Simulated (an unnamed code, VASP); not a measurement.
One calculation of N, two programs

POSCAR

```
N
1.0
    5.8151017200      0.0000000000      0.0000000000
    0.0000000000      5.8151017200      0.0000000000
    0.0000000000      0.0000000000      5.8151017200
N
8
Direct
    0.0458611400      0.4541388600      0.5458611400
    0.4541388600      0.5458611400      0.0458611400
    0.5458611400      0.0458611400      0.4541388600
    0.9541388600      0.9541388600      0.9541388600
    0.9360985600      0.5639014400      0.4360985600
    0.5639014400      0.4360985600      0.9360985600
    0.4360985600      0.9360985600      0.5639014400
    0.0639014400      0.0639014400      0.0639014400
```

INCAR.step1

```
PREC = Accurate
ENCUT = 520
EDIFF = 1E-5
ISMEAR = -1
SIGMA = 0.05
LREAL = F
LASPH = T
NELM = 100
ALGO = Normal
ISIF = 2
LWAVE = T
LCHARG = F
GGA = PE
NBANDS = 30
KPAR = 4
```

File INCAR.step2:

```
PREC = Accurate
ENCUT = 520
EDIFF = 1E-6
ISMEAR = -1
SIGMA = 0.05
LREAL = F
LASPH = T
NELM = 100
ALGO = Normal
ISIF = 2
LWAVE = F
LCHARG = F
GGA = PE
LHFCALC = T
HFSCREEN = 0.2079
PRECFOCK = Fast
ISTART = 1
NBANDS = 30
KPAR = 4
```

File KPOINTS:

```
regular mesh
0
Gamma
  4 4 4
```

input

```
crystal:
  lattice:
    - [5.81510172, 0.0, 0.0]
    - [0.0, 5.81510172, 0.0]
    - [0.0, 0.0, 5.81510172]
  atoms:
    - { symbol: "N", position: [0.04586114, 0.45413886, 0.54586114] }
    - { symbol: "N", position: [0.45413886, 0.54586114, 0.04586114] }
    - { symbol: "N", position: [0.54586114, 0.04586114, 0.45413886] }
    - { symbol: "N", position: [0.95413886, 0.95413886, 0.95413886] }
    - { symbol: "N", position: [0.93609856, 0.56390144, 0.43609856] }
    - { symbol: "N", position: [0.56390144, 0.43609856, 0.93609856] }
    - { symbol: "N", position: [0.43609856, 0.93609856, 0.56390144] }
    - { symbol: "N", position: [0.06390144, 0.06390144, 0.06390144] }
hamiltonian:
  xc: hse06
  pseudopotentials: { kind: paw }
kpoints:
  mp_grid: { grid: [4, 4, 4] }
  band_path:
    path:
      - [[0.0, 0.0, 0.0], [0.0, 0.5, 0.0], [0.5, 0.5, 0.0], [0.0, 0.0, 0.0], [0.5, 0.5, 0.5], [0.0, 0.5, 0.0]]
      - [[0.5, 0.5, 0.0], [0.5, 0.5, 0.5]]
    npoints: 4
scf:
  occupations: { method: fermi_dirac, width: 0.05 }
  n_extra_bands: 20
output:
  forces: true
  stress: true
  eigenvalues: true
  fatbands: false
```

Alike in both runs: functional HSE06; k mesh 4 × 4 × 4; occupations fermi-dirac, width 0.05 eV; no spin polarisation.

|  | VASP | unnamed code |
| --- | --- | --- |
| version | VASP 6.6.1 | unnamed code |
| potentials or method | VASP PAW PBE potentials, release 64 (N) | unnamed-code PAW |
| plane-wave cutoff (eV) | 520 | 420 |
| valence electrons in the cell | 40 | 40 |
| task | single point | band structure |

|  | VASP | unnamed code | unnamed code less VASP |
| --- | --- | --- | --- |
| gap on the k mesh at the Fermi level (eV) | 9.72 | 9.79 | +0.062 |
| least direct gap on the mesh (eV) | 9.74 | 9.81 | +0.062 |
| pressure (GPa) | -0.7 | -2.8 | -2.14 |
| rms of the force components (eV/Å) | 0.320 | 1.471 | +1.1512 |

Atom by atom the forces differ by 1.151 eV/Å (rms over components). One of these differences is far larger than is usual between the two programs; its cause wasn't traced.

Noted on VASP's run: the standard files for N, O and F lose accuracy on very short bonds.

Run times:

|  | VASP | unnamed code |
| --- | --- | --- |
| wall time | not given | 52 s |
| run on | 4 cores (one MPI rank each) | 2 threads |
| processor | Intel Xeon Platinum 8488C (Sapphire Rapids) | AMD EPYC 7R13 (Zen 3) |
| GPUs | none | 1 NVIDIA H100 GPU |
| launch command | `mpirun -np 4 vasp_std > vasp.out` | not recorded |

Each time is that of a single run on a shared host, so it is rough. A time includes anything else that the run computed. The unnamed code was a development build. These times show the scale of the cost.
